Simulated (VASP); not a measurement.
# Li2ZnSb (P1) in VASP: single point with PBE

Aim: the single point of Li2ZnSb with PBE.

All numbers are computed with VASP 6.6.1; they aren't measurements. Logs are shortened: lines on timing, memory, paths and dates and some standing lists are left out, and cuts for length are marked.

### 1 The cell of the first run

The typed cell holds 4 atoms: a = 4.568 Å, b = 4.477 Å, c = 4.462 Å, α = 63.29°, β = 60.46°, γ = 60.45°.

### 2 Single point, PBE, non-collinear spin, zero start, spin-orbit coupling

POSCAR reads:

```
Li2ZnSb
1.0
   -0.0578431100      3.2270128700      3.2330327700
    3.0772516900     -0.0759821900      3.2511718500
    3.0694555600      3.2373558100     -0.0681860600
Zn Sb Li
1 1 2
Direct
    0.8390450000      0.7346120000      0.7202630000
    0.5022910000      0.4697190000      0.5870410000
    0.0373220000      0.0238160000      0.9780550000
    0.2875230000      0.2436900000      0.2717750000
```

INCAR.step1 reads:

```
ALGO = Normal ; EDIFF = 1E-6
ENCUT = 520 ; GGA = PE
GGA_COMPAT = False ; ISIF = 2
ISMEAR = 1 ; LASPH = True
LCHARG = True ; LORBMOM = True
LREAL = False ; LSORBIT = True
LWAVE = False ; MAGMOM = 0 0 0 0 0 0 0 0 0 0 0 0
NBANDS = 37 ; NELM = 150
PREC = Accurate ; SIGMA = 0.0269
```

KPOINTS.step1 reads:

```
k-points
0
Gamma
  5 5 5
```

INCAR.step2 reads:

```
ALGO = Normal ; EDIFF = 1E-6
ENCUT = 520 ; GGA = PE
GGA_COMPAT = False ; ICHARG = 11
ISIF = 2 ; ISMEAR = -5
LASPH = True ; LCHARG = False
LORBIT = 10 ; LORBMOM = True
LREAL = False ; LSORBIT = True
LWAVE = False ; MAGMOM = 0 0 0 0 0 0 0 0 0 0 0 0
NBANDS = 37 ; NEDOS = 2001
NELM = 150 ; PREC = Accurate
SIGMA = 0.0269
```

KPOINTS.step2 reads:

```
k-points
0
Gamma
  8 8 8
```

Potentials or basis: VASP PAW PBE potentials, release 64 (Zn, Sb, Li_sv).

Started as:

```bash
$ cat potpaw_PBE.64/Zn/POTCAR potpaw_PBE.64/Sb/POTCAR potpaw_PBE.64/Li_sv/POTCAR > POTCAR
$ cp INCAR.step1 INCAR
$ cp KPOINTS.step1 KPOINTS
$ mpirun -np 1 vasp_ncl > vasp.out
$ cp INCAR.step2 INCAR
$ cp KPOINTS.step2 KPOINTS
$ mpirun -np 1 vasp_ncl > vasp.out
```

OUTCAR:

```text
EDIFF = 1E-6
   ENCUT = 520
   GGA = PE
   ICHARG = 11
   ISIF = 2
   ISMEAR = -5
   LASPH = True
   LORBIT = 10
   LREAL = False
   LSORBIT = True
   NELM = 150
   PREC = Accurate

 ion  position               nearest neighbor table
   1  0.839  0.735  0.720-   2 2.50   3 2.68   3 2.71   2 2.73   2 2.78   3 2.79   2 3.25
   2  0.502  0.470  0.587-   1 2.50   4 2.56   1 2.73   4 2.75   1 2.78   4 2.93   4 2.93   3 2.96
                             3 2.99   3 3.04   1 3.25
   3  0.037  0.024  0.978-   1 2.68   1 2.71   1 2.79   2 2.96   2 2.99   2 3.04
   4  0.288  0.244  0.272-   2 2.56   2 2.75   2 2.93   2 2.93

  Warning from LATTYP: Got some problem with cell dimensions!
  Tried to take original basis but could not verify dimensions!
  LATTYP: Found a triclinic cell.
 ALAT       =     4.4772055632
 B/A-ratio  =     1.0475357007
 C/A-ratio  =     1.0203485660
 COS(alpha) =     0.0018182788
 COS(beta)  =     0.4932196508
 COS(gamma) =     0.5270702757

  Lattice vectors:

 A1 = (  -3.0772516900,   0.0759821900,  -3.2511718500)
 A2 = (  -0.0077961300,   3.3133380000,  -3.3193579100)
 A3 = (   0.0578431100,  -3.2270128700,  -3.2330327700)

Analysis of symmetry for initial positions (statically):
=====================================================================
 Subroutine PRICEL returns:
 Original cell was already a primitive cell.

 Routine SETGRP: Setting up the symmetry group for a
 triclinic supercell.

 Subroutine GETGRP returns: Found  1 space group operations
 (whereof  1 operations were pure point group operations)
 out of a pool of  2 trial point group operations.

The static configuration has the point symmetry C_1 .

Analysis of symmetry for dynamics (positions and initial velocities):
=====================================================================
 Subroutine PRICEL returns:
 Original cell was already a primitive cell.

 Routine SETGRP: Setting up the symmetry group for a
 triclinic supercell.

 Subroutine GETGRP returns: Found  1 space group operations
 (whereof  1 operations were pure point group operations)
 out of a pool of  2 trial point group operations.

The dynamic configuration has the point symmetry C_1 .

Analysis of structural, dynamic, and magnetic symmetry:
=====================================================================
 Subroutine PRICEL returns:
 Original cell was already a primitive cell.

 Routine SETGRP: Setting up the symmetry group for a
 triclinic supercell.

 Subroutine GETGRP returns: Found  1 space group operations
 (whereof  1 operations were pure point group operations)
 out of a pool of  2 trial point group operations.

The overall configuration has the point symmetry C_1 .

 Subroutine INISYM returns: Found  1 space group operations
 (whereof  1 operations are pure point group operations),
 and found     1 'primitive' translations

----------------------------------------------------------------------------------------

                                     Primitive cell

  volume of cell :      66.4510

  direct lattice vectors                    reciprocal lattice vectors
    -0.057843110  3.227012870  3.233032770    -0.158312321  0.153333227  0.153426971
     3.077251690 -0.075982190  3.251171850     0.160817858 -0.149278409  0.151877691
     3.069455560  3.237355810 -0.068186060     0.161581000  0.152547088 -0.149372154

  length of vectors
     4.568310276  4.477205563  4.461690197     0.268539950  0.266858127  0.267751889

  position of ions in fractional coordinates (direct lattice)
     0.839045000  0.734612000  0.720263000
     0.502291000  0.469719000  0.587041000
     0.037322000  0.023816000  0.978055000
     0.287523000  0.243690000  0.271775000

  ion indices of the primitive-cell ions
   primitive index   ion index
                 1           1
                 2           2
                 3           3
                 4           4

----------------------------------------------------------------------------------------

 KPOINTS: k-points

Automatic generation of k-mesh.
 Grid dimensions read from file:
 generate k-points for:    8    8    8

 Generating k-lattice:

  Cartesian coordinates                     Fractional coordinates (reciprocal lattice)
    -0.019789040  0.019166653  0.019178371     0.125000000  0.000000000  0.000000000
[... 72 lines left out ...]
   NELECT =      23.0000    total number of electrons
   NUPDOWN=      -1.0000    fix difference up-down
   EMIN   =  10.00;   EMAX   =-10.00  energy-range for DOS
   EFERMI =   0.00;   METHOD = LEGACY
   ISMEAR =    -5;   SIGMA  =   0.03  broadening in eV -4-tet -1-fermi 0-gaus
   EFERMI_NEDOS =   21; number of points for ismear=-14 and -15
   IALGO  =     38    algorithm
   IMIX   =      4    mixing-type and parameters
     AMIX     =   0.40;   BMIX     =  1.00
     AMIX_MAG =   1.60;   BMIX_MAG =  1.00
  volume/ion in A,a.u.               =      16.61       112.11
  Fermi-wavevector in a.u.,A,eV,Ry     =   1.149433  2.172113 17.975953  1.321195
  Thomas-Fermi vector in A             =   2.286102
   LORBIT       =     10    0 simple, 1 ext, 2 COOP (PROOUT), +10 PAW based schemes
   GGA     = PE    functional components
   LHFCALC =     F    Hartree Fock is set to
   AEXX    =    0.0000 exact exchange contribution
   IVDW    =     0    specifies the selected vdW correction
   LEPSILON=     F    determine dielectric tensor
   LRPA    =     F    only Hartree local field effects (RPA)
 Fermi weights with tetrahedron method with Bloechl corrections
  energy-cutoff  :      520.00
  volume of cell :       66.45
 maximum number of plane-waves:      3648
 NGX is ok and might be reduce to    36

 number of electron      23.0000007 magnetization       0.0000038      0.0000009      0.0000003

 Free energy of the ion-electron system (eV)
  ---------------------------------------------------
  ext. energy  EPLUGINS =         0.00000000
  ---------------------------------------------------
  free energy    TOTEN  =        -9.67082774 eV

  energy without entropy =       -9.67082774  energy(sigma->0) =       -9.67082774

 E-fermi :   5.8698     XC(G=0):  -9.7595

 val. band max:        5.9563747819   @ k =  -0.1250  -0.2500   0.2500
 cond. band min:       5.7083710167   @ k =   0.5000   0.0000   0.5000
 fundamental gap:     -0.2480037652
 Fermi energy:         5.8698062417

 k-point     1 :       0.0000    0.0000    0.0000
  band No.  band energies     occupation
      1     -41.5017      1.00000
      2     -41.5017      1.00000
      3     -41.3600      1.00000
      4     -41.3600      1.00000
      5      -5.9024      1.00000
      6      -5.9024      1.00000
[... 901 lines left out ...]
     34       9.7533      0.00000
     35       9.9517      0.00000

 [... further k-points ...]

 [bands above 35 left out]

------------------------ aborting loop because EDIFF is reached ----------------------------------------

  FORCE on cell =-STRESS in cart. coord.  units (eV):
  Direction    XX          YY          ZZ          XY          YZ          ZX
  --------------------------------------------------------------------------------------
  -------------------------------------------------------------------------------------
  Total        2.4230155      4.1456448      3.6255796     -0.9739806      1.3178059     -1.1140534
  in kB       58.4204590     99.9541558     87.4150506    -23.4832982     31.7731464    -26.8605434
  external PRESSURE =      81.9298885 kB  Pullay stress =       0.0000000 kB

 VOLUME and BASIS-vectors are now :
 -----------------------------------------------------------------------------
  energy-cutoff  :      520.00
  volume of cell :       66.45
      direct lattice vectors                 reciprocal lattice vectors
    -0.057843110  3.227012870  3.233032770    -0.158312321  0.153333227  0.153426971
     3.077251690 -0.075982190  3.251171850     0.160817858 -0.149278409  0.151877691
     3.069455560  3.237355810 -0.068186060     0.161581000  0.152547088 -0.149372154

 POSITION                                       TOTAL-FORCE (eV/Angst)
 -----------------------------------------------------------------------------------
      4.42287      4.98354      5.05190         0.738616     -0.584300     -0.418264
      3.21829      3.48567      3.11103        -0.998315      0.165153      0.853331
      3.07323      3.28494      0.13140         0.091300      0.257482     -0.142085
      1.56747      1.78916      1.70332         0.168399      0.161664     -0.292981
 -----------------------------------------------------------------------------------
    total drift:                                0.001750      0.006402     -0.000819

  FREE ENERGIE OF THE ION-ELECTRON SYSTEM (eV)
  ---------------------------------------------------
  free  energy   TOTEN  =        -9.6708277435 eV

  energy  without entropy=       -9.6708277435  energy(sigma->0) =       -9.67082774

 orbital moment (x)

 # of ion     p       d       tot
 ----------------------------------------
  1        -0.000  -0.000  -0.000
  2         0.000   0.000   0.000
  3         0.000   0.000   0.000
  4        -0.000   0.000  -0.000
 ----------------------------------------
            0.000   0.000   0.000

 orbital moment (y)

 # of ion     p       d       tot
 ----------------------------------------
  1         0.000  -0.000  -0.000
  2         0.000  -0.000  -0.000
  3        -0.000   0.000  -0.000
  4        -0.000   0.000  -0.000
 ----------------------------------------
            0.000  -0.000  -0.000

 orbital moment (z)

 # of ion     p       d       tot
 ----------------------------------------
  1        -0.000   0.000  -0.000
  2        -0.000  -0.000  -0.000
  3         0.000   0.000   0.000
  4         0.000   0.000   0.000
 ----------------------------------------
           -0.000  -0.000  -0.000

 Spin-Orbit-Coupling matrix elements

 Ion:    1  E_soc:     -0.0093243
 l=   1
     0.0000000    -0.0005656    -0.0006048
    -0.0005656     0.0000000    -0.0005533
    -0.0006048    -0.0005533     0.0000000
 l=   2
     0.0000000    -0.0001843     0.0000000    -0.0001889    -0.0007911
    -0.0001843     0.0000000    -0.0005857    -0.0001875    -0.0001998
     0.0000000    -0.0005857     0.0000000    -0.0006016     0.0000000
    -0.0001889    -0.0001875    -0.0006016     0.0000000    -0.0001998
    -0.0007911    -0.0001998     0.0000000    -0.0001998     0.0000000
 l=   3
     0.0000000     0.0000000     0.0000000     0.0000000     0.0000000     0.0000000     0.0000000
     0.0000000     0.0000000     0.0000000     0.0000000     0.0000000     0.0000000     0.0000000
     0.0000000     0.0000000     0.0000000     0.0000000     0.0000000     0.0000000     0.0000000
     0.0000000     0.0000000     0.0000000     0.0000000     0.0000000     0.0000000     0.0000000
[... 49 lines left out ...]
 l=   2
     0.0000000     0.0000000     0.0000000     0.0000000     0.0000000
     0.0000000     0.0000000     0.0000000     0.0000000     0.0000000
     0.0000000     0.0000000     0.0000000     0.0000000     0.0000000
     0.0000000     0.0000000     0.0000000     0.0000000     0.0000000
     0.0000000     0.0000000     0.0000000     0.0000000     0.0000000
 l=   3
     0.0000000     0.0000000     0.0000000     0.0000000     0.0000000     0.0000000     0.0000000
     0.0000000     0.0000000     0.0000000     0.0000000     0.0000000     0.0000000     0.0000000
     0.0000000     0.0000000     0.0000000     0.0000000     0.0000000     0.0000000     0.0000000
     0.0000000     0.0000000     0.0000000     0.0000000     0.0000000     0.0000000     0.0000000
     0.0000000     0.0000000     0.0000000     0.0000000     0.0000000     0.0000000     0.0000000
     0.0000000     0.0000000     0.0000000     0.0000000     0.0000000     0.0000000     0.0000000
     0.0000000     0.0000000     0.0000000     0.0000000     0.0000000     0.0000000     0.0000000

 total charge

# of ion       s       p       d       tot
------------------------------------------
    1        0.658   0.437   9.725  10.820
    2        1.153   1.340   0.043   2.536
    3        2.029   0.059   0.000   2.088
    4        2.029   0.070   0.000   2.099
--------------------------------------------------
tot          5.869   1.906   9.768  17.543

 magnetization (x)

# of ion       s       p       d       tot
------------------------------------------
    1       -0.000   0.000  -0.000  -0.000
    2        0.000  -0.000  -0.000   0.000
    3       -0.000   0.000   0.000  -0.000
    4       -0.000  -0.000   0.000  -0.000
--------------------------------------------------
tot          0.000  -0.000  -0.000  -0.000

 magnetization (y)

# of ion       s       p       d       tot
------------------------------------------
    1        0.000   0.000   0.000   0.000
    2        0.000   0.000   0.000   0.000
    3        0.000   0.000   0.000   0.000
    4        0.000   0.000   0.000   0.000
--------------------------------------------------
tot          0.000   0.000   0.000   0.000

 magnetization (z)

# of ion       s       p       d       tot
------------------------------------------
    1       -0.000  -0.000  -0.000  -0.000
    2       -0.000  -0.000  -0.000  -0.000
    3       -0.000   0.000   0.000  -0.000
    4       -0.000  -0.000   0.000  -0.000
--------------------------------------------------
tot         -0.000  -0.000  -0.000  -0.000
```

It took 36 min on 1 thread of Intel Xeon Platinum 8488C (Sapphire Rapids), shared host; peak memory 1.7 GiB.

What came out:

* Net moment: 0.00 μB per cell
* Valence electrons inside the program's atomic spheres: Zn 10.82; Sb 2.54; Li 2.09, 2.10

Moments on the atoms (μB; x, y, z):
```
Zn  0.00 0.00 0.00
Sb  0.00 0.00 0.00
Li  0.00 0.00 0.00
Li  0.00 0.00 0.00
```

Caveat: the cutoff is under 1.25 times the usual one of these potentials, so pressure, stress and relaxed cells hold a basis-set (Pulay) error.
